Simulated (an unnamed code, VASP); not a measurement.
SiNi2: VASP beside the unnamed code

File INCAR:

```
SYSTEM = SiNi2
PREC     = Accurate       ! precision mode
ENCUT    = 600            ! plane-wave cutoff, eV
EDIFF    = 1E-7           ! SCF threshold, eV
ISMEAR   = 0              ! smearing method
SIGMA    = 0.1            ! smearing width, eV
LREAL    = .FALSE.        ! projectors in reciprocal space
LASPH    = .TRUE.         ! aspherical terms in the spheres
NELM     = 120            ! most SCF steps
ALGO     = Normal         ! electronic algorithm
ISIF     = 3              ! what is computed and relaxed
LWAVE    = .FALSE.        ! write WAVECAR
LCHARG   = .FALSE.        ! write CHGCAR
GGA      = PE             ! functional
IBRION   = 2              ! ionic algorithm
NSW      = 100            ! ionic steps
EDIFFG   = -0.01          ! ionic threshold
GGA_COMPAT= .FALSE.      
NELMIN   = 4
```

Contents of KPOINTS:

```
regular mesh
0
G
  12 12 6
  0 0 0
```

POSCAR

```
SiNi2
1.0
    4.0309344628      0.0000000000      0.0000000000
   -2.0154672314      3.4908916457      0.0000000000
    0.0000000000      0.0000000000      6.8528434172
Si Ni
2 4
Direct
    0.3333333333      0.6666666667      0.0000000000
    0.6666666667      0.3333333333      0.0000000000
    0.3333333333      0.6666666667      0.3288654180
    0.3333333333      0.6666666667      0.6711345820
    0.6666666667      0.3333333333      0.6711345820
    0.6666666667      0.3333333333      0.3288654180
```

Input for the unnamed code:

```yaml
crystal:
  lattice:
    - [4.0309344628, 0.0, 0.0]
    - [-2.0154672314, 3.4908916457, 0.0]
    - [0.0, 0.0, 6.8528434172]
  atoms:
    - { symbol: Si, position: [0.3333333333, 0.6666666667, 0.0] }
    - { symbol: Si, position: [0.6666666667, 0.3333333333, 0.0] }
    - { symbol: Ni, position: [0.3333333333, 0.6666666667, 0.328865418] }
    - { symbol: Ni, position: [0.3333333333, 0.6666666667, 0.671134582] }
    - { symbol: Ni, position: [0.6666666667, 0.3333333333, 0.671134582] }
    - { symbol: Ni, position: [0.6666666667, 0.3333333333, 0.328865418] }
basis:
  ecutwfc: 420
kpoints:
  mp_grid: { grid: [12, 12, 6] }
hamiltonian:
  xc: pbe
scf:
  occupations: { method: gaussian, width: 0.1 }
output:
  forces: true
  stress: true
  eigenvalues: true
  write_density: true
  write_potential: true
  elf: true
  volumetric_format: npy
relax:
  adjacent_minimum: "off"
  f_tol: 0.01
  max_steps: 80
  cell: { stress_tol: 0.05 }
```

Alike in both runs: task relaxation of cell and atoms; functional PBE; k mesh 12 × 12 × 6; occupations gaussian, width 0.1 eV; no spin polarisation.

```csv
,VASP,unnamed code
version,VASP 6.6.1,unnamed code
potentials or method,"VASP PAW PBE potentials, release 64 (Si, Ni)","scalar-relativistic, plane waves, PAW"
plane-wave cutoff (eV),600,420
valence electrons in the cell,48,80
```

VASP gave:

| Item | Value |
| --- | --- |
| gap on the k mesh at the Fermi level, each at its own relaxed structure (eV) | none |
| relaxed volume (Å³/atom) | 16.08 |
| relaxed length of the cell vector where the two differ most in proportion (Å) | 6.859 |

Question: Estimate the unnamed code's values.

Answer: gap on the k mesh at the Fermi level, each at its own relaxed structure (eV): none; relaxed volume (Å³/atom): 16.07; relaxed length of the cell vector where the two differ most in proportion (Å): 6.853.

A gap of «none» marks a metal or a gap that the smearing closes. VASP's potentials hold 48 valence electrons a cell and the unnamed code's 80, so a difference there can come from the potentials and not from the codes.

Wall times: PBE cell relaxation in the unnamed code, 16 s on one thread of AMD EPYC 9R45 (Zen 5). The times give a sense of scale, and aren't a controlled comparison. The hosts were shared with other jobs. The unnamed code was a development build.
